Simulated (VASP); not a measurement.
# Be2H (P6/mmm) in VASP: further runs, part 2 of 2

VASP 6.6.1.

### 3 Single point, PBE

This run uses another cell than the first one, of 19.00 Å³/atom.

File INCAR:

```
SYSTEM = Be2H
  PREC = Accurate
  ENCUT = 520
  EDIFF = 1E-7
  ISMEAR = 0
  SIGMA = 0.1
  LREAL = .FALSE.
  LASPH = .TRUE.
  NELM = 80
  ALGO = Normal
  ISIF = 2
  LWAVE = .FALSE.
  LCHARG = .FALSE.
  GGA = PE
  NBANDS = 14
```

File KPOINTS:

```
Automatic mesh
0
G
  6 6 4
  0 0 0
```

File POSCAR:

```
Be2H
1.0
    4.2493092302      0.0000000000      0.0000000000
   -2.1246546151      3.6800097419      0.0000000000
    0.0000000000      0.0000000000      7.2912739436
Be H
4 2
Direct
    0.5000000000      0.0000000000      0.0000000000
    0.0000000000      0.5000000000      0.0000000000
    0.5000000000      0.5000000000      0.0000000000
    0.0000000000      0.0000000000      0.0000000000
    0.0000000000      0.0000000000      0.4484354544
    0.0000000000      0.0000000000      0.5515645456
```

Potentials or basis: VASP PAW PBE potentials, release 64 (Be, H).

Launch:

```bash
$ cat potpaw_PBE.64/Be/POTCAR potpaw_PBE.64/H/POTCAR > POTCAR
$ mpirun -np 1 vasp_std > vasp.out
```

OUTCAR:

```text
SYSTEM = Be2H
   PREC = Accurate
   ENCUT = 520
   EDIFF = 1E-7
   ISMEAR = 0
   LREAL = .FALSE.
   LASPH = .TRUE.
   NELM = 80
   ISIF = 2
   GGA = PE

 ion  position               nearest neighbor table
   1  0.500  0.000  0.000-   4 2.12   4 2.12   2 2.12   3 2.12   3 2.12   2 2.12
   2  0.000  0.500  0.000-   3 2.12   3 2.12   4 2.12   4 2.12   1 2.12   1 2.12
   3  0.500  0.500  0.000-   2 2.12   2 2.12   4 2.12   1 2.12   1 2.12   4 2.12
   4  0.000  0.000  0.000-   1 2.12   1 2.12   3 2.12   2 2.12   2 2.12   3 2.12
   5  0.000  0.000  0.448-   6 0.75
   6  0.000  0.000  0.552-   5 0.75

  LATTYP: Found a hexagonal cell.
[... 557 lines left out ...]
  -------------------------------------------------------------------------------------
  Total        0.0171725      0.0171725      0.0904847      0.0000000      0.0000000      0.0000000
  in kB        0.2413095      0.2413095      1.2714966      0.0000000      0.0000000      0.0000000
  external PRESSURE =       0.5847052 kB  Pullay stress =       0.0000000 kB

 VOLUME and BASIS-vectors are now :
 -----------------------------------------------------------------------------
  energy-cutoff  :      520.00
  volume of cell :      114.02
      direct lattice vectors                 reciprocal lattice vectors
     4.249309230  0.000000000  0.000000000     0.235332367  0.135869206  0.000000000
    -2.124654615  3.680009742  0.000000000     0.000000000  0.271738411  0.000000000
     0.000000000  0.000000000  7.291273944     0.000000000  0.000000000  0.137150244

 POSITION                                       TOTAL-FORCE (eV/Angst)
 -----------------------------------------------------------------------------------
      2.12465      0.00000      0.00000        -0.000000     -0.000000      0.000000
     -1.06233      1.84000      0.00000        -0.000000     -0.000000      0.000000
      1.06233      1.84000      0.00000        -0.000000     -0.000000      0.000000
      0.00000      0.00000      0.00000        -0.000000     -0.000000      0.000000
      0.00000      0.00000      3.26967         0.000000      0.000000      0.005045
      0.00000      0.00000      4.02161         0.000000     -0.000000     -0.005045
 -----------------------------------------------------------------------------------
    total drift:                                0.000000     -0.000000     -0.000000

  FREE ENERGIE OF THE ION-ELECTRON SYSTEM (eV)
  ---------------------------------------------------
  free  energy   TOTEN  =       -18.7194805081 eV

  energy  without entropy=      -18.7046407272  energy(sigma->0) =      -18.71206062
```

OSZICAR:

```text
N       E                     dE             d eps       ncg     rms          rms(c)
DAV:   1     0.739099818941E+01    0.73910E+01   -0.33292E+03   588   0.518E+02
DAV:   2    -0.196145648021E+02   -0.27006E+02   -0.24786E+02   800   0.891E+01
DAV:   3    -0.209828885784E+02   -0.13683E+01   -0.13276E+01   780   0.183E+01
DAV:   4    -0.209956375980E+02   -0.12749E-01   -0.12741E-01   672   0.197E+00
DAV:   5    -0.209958215733E+02   -0.18398E-03   -0.18397E-03   820   0.220E-01    0.646E+00
DAV:   6    -0.193954629757E+02    0.16004E+01   -0.60228E-01   690   0.352E+00    0.328E+00
DAV:   7    -0.187180572157E+02    0.67741E+00   -0.85603E-01   684   0.390E+00    0.415E-01
DAV:   8    -0.187126711516E+02    0.53861E-02   -0.59996E-02   710   0.101E+00    0.332E-01
DAV:   9    -0.187181952576E+02   -0.55241E-02   -0.17305E-02   630   0.825E-01    0.154E-01
DAV:  10    -0.187190332647E+02   -0.83801E-03   -0.32727E-03   678   0.251E-01    0.109E-01
DAV:  11    -0.187194898249E+02   -0.45656E-03   -0.81494E-04   630   0.169E-01    0.399E-02
DAV:  12    -0.187194694270E+02    0.20398E-04   -0.45628E-05   720   0.328E-02    0.179E-02
DAV:  13    -0.187194810336E+02   -0.11607E-04   -0.26035E-05   660   0.276E-02    0.568E-03
DAV:  14    -0.187194807851E+02    0.24849E-06   -0.40773E-06   648   0.111E-02    0.167E-03
DAV:  15    -0.187194805354E+02    0.24970E-06   -0.59964E-07   654   0.375E-03    0.366E-04
DAV:  16    -0.187194805081E+02    0.27248E-07   -0.21887E-08   590   0.925E-04
   1 F= -.18719481E+02 E0= -.18712061E+02  d E =-.148398E-01
```

stdout:

```text
POSCAR found type information on POSCAR BeH
 POSCAR found :  2 types and       6 ions
 scaLAPACK will be used
 LDA part: xc-table for (Slater+PW92), standard interpolation
 POSCAR, INCAR and KPOINTS ok, starting setup
 FFT: planning ... GRIDC
 FFT: planning ... GRID_SOFT
 FFT: planning ... GRID
 WAVECAR not read
 entering main loop
```

Wall time 38 s (1 thread of Intel Xeon 8259CL, shared host); peak memory 0.2 GiB.

Results:

| Property | Result |
| --- | --- |
| Free energy | -18.7195 eV |
| Pressure | 0.1 GPa |
| Largest force | 0.005 eV/Å |
| Band gap on the k mesh | zero (bands 5 and 6 overlap by 3.15 eV) |

Forces on the atoms (eV/Å):
```
Be   0.000  0.000  0.000
Be   0.000  0.000  0.000
Be   0.000  0.000  0.000
Be   0.000  0.000  0.000
H    0.000  0.000  0.005
H    0.000  0.000 -0.005
```

Stress tensor (GPa, compression positive):
```
0.02 0.00 0.00
0.00 0.02 0.00
0.00 0.00 0.13
```

### 4 Relaxation of cell and atoms, PBE

File INCAR:

```
PREC = Accurate ; ENCUT = 600
EDIFF = 1E-6 ; ISMEAR = 0
SIGMA = 0.1 ; LREAL = F
LASPH = T ; NELM = 100
ALGO = Normal ; ISIF = 3
LWAVE = F ; LCHARG = F
GGA = PE ; IBRION = 2
NSW = 90 ; EDIFFG = -0.04
```

File KPOINTS:

```
regular mesh
0
Gamma
  6 6 4
```

File POSCAR:

```
Be2H
1.0
    3.3136818800      0.0000000000      0.0000000000
   -1.6568409400      2.8697326900      0.0000000000
    0.0000000000      0.0000000000      4.2906776100
Be H
4 2
Direct
    0.5000000000      0.0000000000      0.0000000000
    0.0000000000      0.5000000000      0.0000000000
    0.5000000000      0.5000000000      0.0000000000
    0.0000000000      0.0000000000      0.0000000000
    0.0000000000      0.0000000000      0.2873893000
    0.0000000000      0.0000000000      0.7126107000
```

Launch:

```bash
$ cat potpaw_PBE.64/Be/POTCAR potpaw_PBE.64/H/POTCAR > POTCAR
$ mpirun -np 1 vasp_std > vasp.out
```

It took 7.2 min on 1 thread of Intel Xeon 8259CL, shared host; peak memory 0.14 GiB.

It converged, with:

```
Free energy                           : -18.5794 eV
Relaxed volume                        : 16.75 Å³/atom
Relaxed cell                          : a = 4.243 Å, b = 4.243 Å, c = 6.445 Å, α = 90.00°, β = 90.00°, γ = 120.00°
Space group after relaxing (to 0.1 Å) : P6/mmm (No. 191)
Energy gained by relaxing             : 1547.2 meV/atom
Ionic steps                           : 58
Pressure after relaxing               : 0.1 GPa
Largest force after relaxing          : 0.006 eV/Å
Band gap on the k mesh                : zero (bands 5 and 6 overlap by 3.12 eV)
```

Forces in eV/Å, atoms in the order of the input:
```
Be   0.000  0.000  0.000
Be   0.000  0.000  0.000
Be   0.000  0.000  0.000
Be   0.000  0.000  0.000
H    0.000  0.000 -0.006
H    0.000  0.000  0.006
```

Stress tensor (GPa, compression positive):
```
 0.11  0.00  0.00
 0.00  0.11  0.00
 0.00  0.00 -0.02
```

The path:
| step | energy change (eV) | largest force (eV/Å) | pressure (GPa) | volume (Å³) |
| --- | --- | --- | --- | --- |
| 1 | 0.0000 | 1.2813 | 97.00 | 40.80 |
| 3 | -8.1910 | 0.8030 | -0.61 | 72.43 |
| 5 | -8.2721 | 0.4187 | 0.12 | 71.47 |
| 7 | -8.2881 | 0.1520 | -0.59 | 72.27 |
| 9 | -8.3259 | 0.3359 | -0.53 | 70.39 |
| 11 | -8.5760 | 0.7677 | 2.67 | 62.02 |
| 13 | -8.5822 | 0.7002 | 2.97 | 61.70 |
| 15 | -8.5788 | 0.0207 | 4.88 | 60.28 |
| 17 | -8.5908 | 0.5989 | 4.05 | 60.81 |
| 19 | -8.6202 | 0.4415 | 3.82 | 61.23 |
| 21 | -8.6746 | 1.2246 | 3.47 | 63.14 |
| 23 | -8.7024 | 0.6269 | 3.04 | 63.33 |
| 25 | -8.8349 | 0.3687 | 0.01 | 68.36 |
| 27 | -8.8719 | 0.7543 | -1.94 | 73.20 |
| 29 | -9.0954 | 0.6104 | 0.55 | 77.82 |
| 31 | -9.1396 | 0.9630 | 2.17 | 79.69 |
| 33 | -9.1608 | 1.0621 | 2.47 | 81.18 |
| 35 | -9.2127 | 0.2277 | 3.24 | 90.97 |
| 37 | -9.2430 | 0.0425 | 2.18 | 90.51 |
| 39 | -9.2731 | 0.4308 | -0.06 | 95.04 |
| 41 | -9.2764 | 0.0431 | -0.07 | 95.51 |
| 43 | -9.2769 | 0.0034 | 0.10 | 95.31 |
| 45 | -9.2775 | 0.0463 | 0.25 | 95.27 |
| 47 | -9.2778 | 0.2191 | 0.57 | 95.77 |
| 49 | -9.2783 | 0.1027 | 0.44 | 95.64 |
| 51 | -9.2796 | 0.0455 | 0.42 | 96.29 |
| 53 | -9.2811 | 0.1694 | 0.36 | 98.87 |
| 55 | -9.2822 | 0.0352 | 0.32 | 98.87 |
| 57 | -9.2828 | 0.0981 | 0.22 | 99.93 |
| 58 | -9.2832 | 0.0056 | 0.07 | 100.49 |

Final structure:
```
CELL_PARAMETERS angstrom
4.24307 0.00000 0.00000
-2.12153 3.67460 0.00000
0.00000 0.00000 6.44532
ATOMIC_POSITIONS crystal
Be 0.50000 0.00000 0.00000
Be 0.00000 0.50000 0.00000
Be 0.50000 0.50000 0.00000
Be 0.00000 0.00000 0.00000
H 0.00000 0.00000 0.44169
H 0.00000 0.00000 0.55831
```

Levels at points of the mesh, in eV from the Fermi level:
```csv
k point,band 3,band 4,band 5,band 6,band 7,band 8
"(0.00, 0.00, 0.00)",-1.42,-0.90,-0.90,-0.89,5.27,5.54
"(0.50, 0.00, 0.00)",-4.34,-0.98,-0.96,1.11,1.45,5.36
"(0.00, 0.00, 0.50)",-0.93,-0.90,-0.90,-0.89,4.79,5.57
"(0.50, 0.00, 0.50)",-4.59,-0.98,-0.98,1.18,1.70,6.25
```

Caveat: the k points lie up to 0.28 Å⁻¹ apart in the final cell, too coarse for converged energies and pressures of a metal; the volume moved by over 15 % at a fixed basis, so the end points are rough.

### 5 The runs side by side

| task | cell | cutoff (eV) | gap on the mesh (eV) | pressure (GPa) | largest force (eV/Å) |
| --- | --- | --- | --- | --- | --- |
| single point | a = 3.314, b = 3.314, c = 4.291 Å, angles 90.0, 90.0, 120.0°, 6 atoms, atomic positions A | 520 | none | 96.9 | 1.28 |
| single point | a = 4.249, b = 4.249, c = 7.291 Å, angles 90.0, 90.0, 120.0°, 6 atoms, atomic positions B | 520 | none | 0.1 | 0.01 |
| relaxation of cell and atoms | relaxed from a = 3.314, b = 3.314, c = 4.291 Å, angles 90.0, 90.0, 120.0°, 6 atoms, atomic positions A | 600 | none | 0.1 | 0.01 |

Alike in all rows: level PBE; potentials or basis VASP PAW PBE potentials, release 64 (Be, H); no spin polarisation; k mesh 6 × 6 × 4; smearing gaussian 0.1 eV.

Caveats: some runs use coarse meshes; forces of over 1 eV/Å act on the atoms, so gaps and moduli don't describe the material at rest (at least some runs); the volume moved by over 15 % at a fixed basis, so the end points are rough (at least some runs).

Total energies depend on the potentials used, so only differences within one code and one set of settings carry meaning.
